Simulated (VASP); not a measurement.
# BaZrO3 (Pm-3m) in VASP: single point with PBE

Aim: the single point of BaZrO3 with PBE.

Everything below comes from runs of VASP 6.6.1. Logs are shortened: lines on timing, memory, paths and dates and some standing lists are left out, and cuts for length are marked.

## 1. The cell of the first run

It takes space group Pm-3m (No. 221, cubic). The conventional cell has a = 4.184 Å, b = 4.184 Å, c = 4.184 Å, α = 90.00°, β = 90.00°, γ = 90.00°. Within 3.9 Å of Ba (site symmetry m-3m) lie 12 O at 2.96 Å and 8 Zr at 3.62 Å. Zr (site symmetry m-3m) has 6 O at 2.09 Å within 2.8 Å. O (site symmetry 4/mmm) has 2 Zr at 2.09 Å within 2.8 Å.

## 2. Single point, PBE (14.65 Å³/atom)

Contents of INCAR:

```
ALGO = Normal
EDIFF = 1E-6
ENCUT = 1340
GGA = PE
GGA_COMPAT = False
ISIF = 2
ISMEAR = 0
LASPH = True
LCHARG = False
LREAL = False
LWAVE = False
NBANDS = 28
NELM = 120
PREC = Accurate
SIGMA = 0.02
```

Contents of KPOINTS:

```
k-points
0
Gamma
  6 6 6
```

Contents of POSCAR:

```
BaZrO3
1.0
    4.1844611286      0.0000000000      0.0000000000
    0.0000000000      4.1844611286      0.0000000000
    0.0000000000      0.0000000000      4.1844611286
Ba Zr O
1 1 3
Direct
    0.0000000000      0.0000000000      0.0000000000
    0.5000000000      0.5000000000      0.5000000000
    0.0000000000      0.5000000000      0.5000000000
    0.5000000000      0.0000000000      0.5000000000
    0.5000000000      0.5000000000      0.0000000000
```

Potentials or basis: VASP PAW PBE potentials, release 64 (Ba_sv, Zr_sv, O_h).

Started as:

```sh
cat potpaw_PBE.64/Ba_sv/POTCAR potpaw_PBE.64/Zr_sv/POTCAR potpaw_PBE.64/O_h/POTCAR > POTCAR
mpirun -np 1 vasp_std > vasp.out
```

OUTCAR:

```text
EDIFF = 1E-6
   ENCUT = 1340
   GGA = PE
   ISIF = 2
   ISMEAR = 0
   LASPH = True
   LREAL = False
   NELM = 120
   PREC = Accurate

 ion  position               nearest neighbor table
   1  0.000  0.000  0.000-   3 2.96   4 2.96   5 2.96   3 2.96   4 2.96   3 2.96   5 2.96   3 2.96
                             4 2.96   5 2.96   4 2.96   5 2.96   2 3.62   2 3.62   2 3.62   2 3.62
   2  0.500  0.500  0.500-   3 2.09   4 2.09   5 2.09   5 2.09   4 2.09   3 2.09   1 3.62   1 3.62
                             1 3.62   1 3.62   1 3.62   1 3.62   1 3.62   1 3.62
   3  0.000  0.500  0.500-   2 2.09   2 2.09   1 2.96   1 2.96   1 2.96   1 2.96
   4  0.500  0.000  0.500-   2 2.09   2 2.09   1 2.96   1 2.96   1 2.96   1 2.96
   5  0.500  0.500  0.000-   2 2.09   2 2.09   1 2.96   1 2.96   1 2.96   1 2.96

  LATTYP: Found a simple cubic cell.
 ALAT       =     4.1844611286

  Lattice vectors:

 A1 = (   4.1844611286,   0.0000000000,   0.0000000000)
 A2 = (   0.0000000000,   4.1844611286,   0.0000000000)
 A3 = (   0.0000000000,   0.0000000000,   4.1844611286)

Analysis of symmetry for initial positions (statically):
=====================================================================
 Subroutine PRICEL returns:
 Original cell was already a primitive cell.

 Routine SETGRP: Setting up the symmetry group for a
 simple cubic supercell.

 Subroutine GETGRP returns: Found 48 space group operations
 (whereof 48 operations were pure point group operations)
 out of a pool of 48 trial point group operations.

The static configuration has the point symmetry O_h .

Analysis of symmetry for dynamics (positions and initial velocities):
=====================================================================
 Subroutine PRICEL returns:
 Original cell was already a primitive cell.

 Routine SETGRP: Setting up the symmetry group for a
 simple cubic supercell.

 Subroutine GETGRP returns: Found 48 space group operations
 (whereof 48 operations were pure point group operations)
 out of a pool of 48 trial point group operations.

The dynamic configuration has the point symmetry O_h .

 Subroutine INISYM returns: Found 48 space group operations
 (whereof 48 operations are pure point group operations),
 and found     1 'primitive' translations

----------------------------------------------------------------------------------------

                                     Primitive cell

  volume of cell :      73.2687

  direct lattice vectors                    reciprocal lattice vectors
     4.184461129  0.000000000  0.000000000     0.238979398  0.000000000  0.000000000
     0.000000000  4.184461129  0.000000000     0.000000000  0.238979398  0.000000000
     0.000000000  0.000000000  4.184461129     0.000000000  0.000000000  0.238979398

  length of vectors
     4.184461129  4.184461129  4.184461129     0.238979398  0.238979398  0.238979398

  position of ions in fractional coordinates (direct lattice)
     0.000000000  0.000000000  0.000000000
     0.500000000  0.500000000  0.500000000
     0.000000000  0.500000000  0.500000000
     0.500000000  0.000000000  0.500000000
     0.500000000  0.500000000  0.000000000

  ion indices of the primitive-cell ions
   primitive index   ion index
                 1           1
                 2           2
                 3           3
                 4           4
                 5           5

----------------------------------------------------------------------------------------

 KPOINTS: k-points

Automatic generation of k-mesh.
 Grid dimensions read from file:
 generate k-points for:    6    6    6

 Generating k-lattice:

  Cartesian coordinates                     Fractional coordinates (reciprocal lattice)
     0.039829900  0.000000000  0.000000000     0.166666667  0.000000000  0.000000000
     0.000000000  0.039829900  0.000000000     0.000000000  0.166666667  0.000000000
     0.000000000  0.000000000  0.039829900     0.000000000  0.000000000  0.166666667

  Length of vectors
     0.039829900  0.039829900  0.039829900

  Shift w.r.t. Gamma in fractional coordinates (k-lattice)
     0.000000000  0.000000000  0.000000000

 Subroutine IBZKPT returns following result:
 ===========================================

 Found     20 irreducible k-points:

 Following reciprocal coordinates:
            Coordinates               Weight
  0.000000  0.000000  0.000000      1.000000
  0.166667  0.000000  0.000000      6.000000
  0.333333  0.000000  0.000000      6.000000
  0.500000  0.000000  0.000000      3.000000
  0.166667  0.166667  0.000000     12.000000
  0.333333  0.166667  0.000000     24.000000
[... 12 lines left out ...]
  0.500000  0.500000  0.333333      6.000000
  0.500000  0.500000  0.500000      1.000000
   k-points           NKPTS =     20   k-points in BZ     NKDIM =     20   number of bands    NBANDS=     28
   number of dos      NEDOS =    301   number of ions     NIONS =      5
   total plane-waves  NPLWV = 125000
   dimension x,y,z NGX =    50 NGY =   50 NGZ =   50
   dimension x,y,z NGXF=   100 NGYF=  100 NGZF=  100
   ions per type =               1   1   3
   NGX,Y,Z   is equivalent  to a cutoff of  19.86, 19.86, 19.86 a.u.
   NGXF,Y,Z  is equivalent  to a cutoff of  39.73, 39.73, 39.73 a.u.
 SYSTEM =  unknown system
   PREC   = accura    normal or accurate (medium, high low for compatibility)
   ISTART =      0    job   : 0-new  1-cont  2-samecut
   ICHARG =      2    charge: 1-file 2-atom 10-const
   ISPIN  =      1    spin polarized calculation?
   LNONCOLLINEAR =      F non collinear calculations
   LSORBIT =      F    spin-orbit coupling
   LASPH  =      T    aspherical Exc in radial PAW
   ENCUT  = 1340.0 eV  98.49 Ry    9.92 a.u.  12.49 12.49 12.49*2*pi/ulx,y,z
   NELM   =    120;   NELMIN=  2; NELMDL= -5     # of ELM steps
   EDIFF  = 0.1E-05   stopping-criterion for ELM
   LREAL  =      F    real-space projection
   EDIFFG = 0.1E-04   stopping-criterion for IOM
   NSW    =      0    number of steps for IOM
   IBRION =     -1    ionic relax: 0-MD 1-quasi-New 2-CG
   NFREE  =      0    steps in history (QN), initial steepest desc. (CG)
   ISIF   =      2    stress and relaxation
   ISYM   =      2    0-nonsym 1-usesym 2-fastsym
   POTIM  = 0.5000    time-step for ionic-motion
   TEBEG  =    0.0;   TEEND  =   0.0 temperature during run
   PSTRESS=    0.0 pullay stress
   NELECT =      40.0000    total number of electrons
   NUPDOWN=      -1.0000    fix difference up-down
   EMIN   =  10.00;   EMAX   =-10.00  energy-range for DOS
   EFERMI =   0.00;   METHOD = LEGACY
   ISMEAR =     0;   SIGMA  =   0.02  broadening in eV -4-tet -1-fermi 0-gaus
   EFERMI_NEDOS =   21; number of points for ismear=-14 and -15
   IALGO  =     38    algorithm
   IMIX   =      4    mixing-type and parameters
     AMIX     =   0.40;   BMIX     =  1.00
     AMIX_MAG =   1.60;   BMIX_MAG =  1.00
  volume/ion in A,a.u.               =      14.65        98.89
  Fermi-wavevector in a.u.,A,eV,Ry     =   1.337997  2.528449 24.357656  1.790237
  Thomas-Fermi vector in A             =   2.466502
   LORBIT       =      0    0 simple, 1 ext, 2 COOP (PROOUT), +10 PAW based schemes
   GGA     = PE    functional components
   LHFCALC =     F    Hartree Fock is set to
   AEXX    =    0.0000 exact exchange contribution
   IVDW    =     0    specifies the selected vdW correction
   LEPSILON=     F    determine dielectric tensor
   LRPA    =     F    only Hartree local field effects (RPA)
 non-spin polarized calculation
 Gauss-broadening in eV      SIGMA  =   0.02
  energy-cutoff  :     1340.00
  volume of cell :       73.27
 maximum number of plane-waves:      8217
 NGX is ok and might be reduce to    50
   NGX = 25   NGY = 25   NGZ = 25

 number of electron      39.9999999 magnetization

 Free energy of the ion-electron system (eV)
  ---------------------------------------------------
  ext. energy  EPLUGINS =         0.00000000
  ---------------------------------------------------
  free energy    TOTEN  =       -41.69881763 eV

  energy without entropy =      -41.69881763  energy(sigma->0) =      -41.69881763

 E-fermi :   4.3420     XC(G=0): -10.7992

 val. band max:        4.1351345915   @ k =   0.5000   0.5000   0.5000
 cond. band min:       7.3406287570   @ k =   0.0000   0.0000   0.0000
 fundamental gap:      3.2054941655
 Fermi energy:         4.3420452216

 k-point     1 :       0.0000    0.0000    0.0000
  band No.  band energies     occupation
      1     -42.8493      2.00000
      2     -21.1607      2.00000
      3     -21.0175      2.00000
      4     -21.0175      2.00000
      5     -21.0175      2.00000
      6     -12.2400      2.00000
[... 20 lines left out ...]
     27      11.6399      0.00000
     28      11.6399      0.00000

 k-point     2 :       0.1667    0.0000    0.0000
  band No.  band energies     occupation
      1     -42.8485      2.00000
      2     -21.2385      2.00000
      3     -21.0157      2.00000
      4     -21.0157      2.00000
      5     -20.9894      2.00000
      6     -12.2484      2.00000
[... 20 lines left out ...]
     27      11.6411      0.00000
     28      12.3569      0.00000

 k-point     3 :       0.3333    0.0000    0.0000
  band No.  band energies     occupation
      1     -42.8468      2.00000
      2     -21.3707      2.00000
      3     -21.0121      2.00000
      4     -21.0121      2.00000
      5     -20.9512      2.00000
      6     -12.3569      2.00000
[... 20 lines left out ...]
     27      11.7611      0.00000
     28      12.0450      0.00000

 k-point     4 :       0.5000    0.0000    0.0000
  band No.  band energies     occupation
      1     -42.8459      2.00000
      2     -21.4318      2.00000
      3     -21.0104      2.00000
      4     -21.0104      2.00000
      5     -20.9346      2.00000
      6     -12.4179      2.00000
[... 20 lines left out ...]
     27      11.6234      0.00000
     28      12.6866      0.00000

 k-point     5 :       0.1667    0.1667    0.0000
  band No.  band energies     occupation
      1     -42.8476      2.00000
      2     -21.2563      2.00000
      3     -21.0821      2.00000
      4     -21.0140      2.00000
      5     -20.9557      2.00000
      6     -12.1986      2.00000
[... 20 lines left out ...]
     27      12.0815      0.00000
     28      12.2878      0.00000

 k-point     6 :       0.3333    0.1667    0.0000
  band No.  band energies     occupation
      1     -42.8459      2.00000
      2     -21.3453      2.00000
      3     -21.0931      2.00000
      4     -21.0105      2.00000
      5     -20.9513      2.00000
      6     -12.2430      2.00000
[... 339 lines left out ...]
      5     -21.0130      2.00000
      6     -11.4536      2.00000
[... 20 lines left out ...]
     27      12.4587      0.00000
     28      12.4587      0.00000

 k-point    18 :       0.5000    0.3333    0.3333
  band No.  band energies     occupation
      1     -42.8408      2.00000
      2     -21.2761      2.00000
      3     -21.1993      2.00000
      4     -21.1973      2.00000
      5     -21.0311      2.00000
      6     -11.3947      2.00000
[... 20 lines left out ...]
     27      12.4251      0.00000
     28      13.1129      0.00000

 k-point    19 :       0.5000    0.5000    0.3333
  band No.  band energies     occupation
      1     -42.8400      2.00000
      2     -21.2590      2.00000
      3     -21.2590      2.00000
      4     -21.1960      2.00000
      5     -21.0371      2.00000
      6     -11.2981      2.00000
[... 20 lines left out ...]
     27      12.6862      0.00000
     28      13.4379      0.00000

 k-point    20 :       0.5000    0.5000    0.5000
  band No.  band energies     occupation
      1     -42.8392      2.00000
      2     -21.2565      2.00000
      3     -21.2565      2.00000
      4     -21.2565      2.00000
      5     -21.0279      2.00000
      6     -11.0097      2.00000
[... 20 lines left out ...]
     27      13.3150      0.00000
     28      13.3150      0.00000

------------------------ aborting loop because EDIFF is reached ----------------------------------------

  FORCE on cell =-STRESS in cart. coord.  units (eV):
  Direction    XX          YY          ZZ          XY          YZ          ZX
  --------------------------------------------------------------------------------------
  -------------------------------------------------------------------------------------
  Total        2.6569773      2.6569773      2.6569773     -0.0000000      0.0000000     -0.0000000
  in kB       58.1004918     58.1004918     58.1004918     -0.0000000      0.0000000     -0.0000000
  external PRESSURE =      58.1004918 kB  Pullay stress =       0.0000000 kB

 VOLUME and BASIS-vectors are now :
 -----------------------------------------------------------------------------
  energy-cutoff  :     1340.00
  volume of cell :       73.27
      direct lattice vectors                 reciprocal lattice vectors
     4.184461129  0.000000000  0.000000000     0.238979398  0.000000000  0.000000000
     0.000000000  4.184461129  0.000000000     0.000000000  0.238979398  0.000000000
     0.000000000  0.000000000  4.184461129     0.000000000  0.000000000  0.238979398

 POSITION                                       TOTAL-FORCE (eV/Angst)
 -----------------------------------------------------------------------------------
      0.00000      0.00000      0.00000         0.000000      0.000000      0.000000
      2.09223      2.09223      2.09223         0.000000      0.000000      0.000000
      0.00000      2.09223      2.09223         0.000000      0.000000      0.000000
      2.09223      0.00000      2.09223         0.000000      0.000000      0.000000
      2.09223      2.09223      0.00000         0.000000      0.000000      0.000000
 -----------------------------------------------------------------------------------
    total drift:                                0.000000     -0.000000      0.000000

  FREE ENERGIE OF THE ION-ELECTRON SYSTEM (eV)
  ---------------------------------------------------
  free  energy   TOTEN  =       -41.6988176322 eV

  energy  without entropy=      -41.6988176322  energy(sigma->0) =      -41.69881763
```

It took 2.2 min on 1 thread of AMD EPYC 7R13 (Zen 3), shared host; peak memory 0.43 GiB.

Results:

```
Free energy            : -41.6988 eV
Pressure               : 5.8 GPa
Band gap on the k mesh : 3.21 eV (least direct gap 3.42 eV)
```

Levels at points of the mesh, in eV from the valence-band top:
| k point | band 18 | band 19 | band 20 | band 21 | band 22 | band 23 |
| --- | --- | --- | --- | --- | --- | --- |
| (0.00, 0.00, 0.00) | -0.22 | -0.22 | -0.22 | 3.21 | 3.21 | 3.21 |
| (0.50, 0.00, 0.00) | -1.69 | -0.44 | -0.44 | 3.66 | 5.75 | 5.75 |
| (0.50, 0.50, 0.00) | -0.93 | -0.77 | -0.08 | 5.71 | 5.71 | 6.49 |
| (0.50, 0.50, 0.50) | 0.00 | 0.00 | 0.00 | 6.00 | 6.00 | 6.00 |

Caveat: the cell stands under pressure; spin-orbit coupling is left out, which moves the levels of the heavy elements.
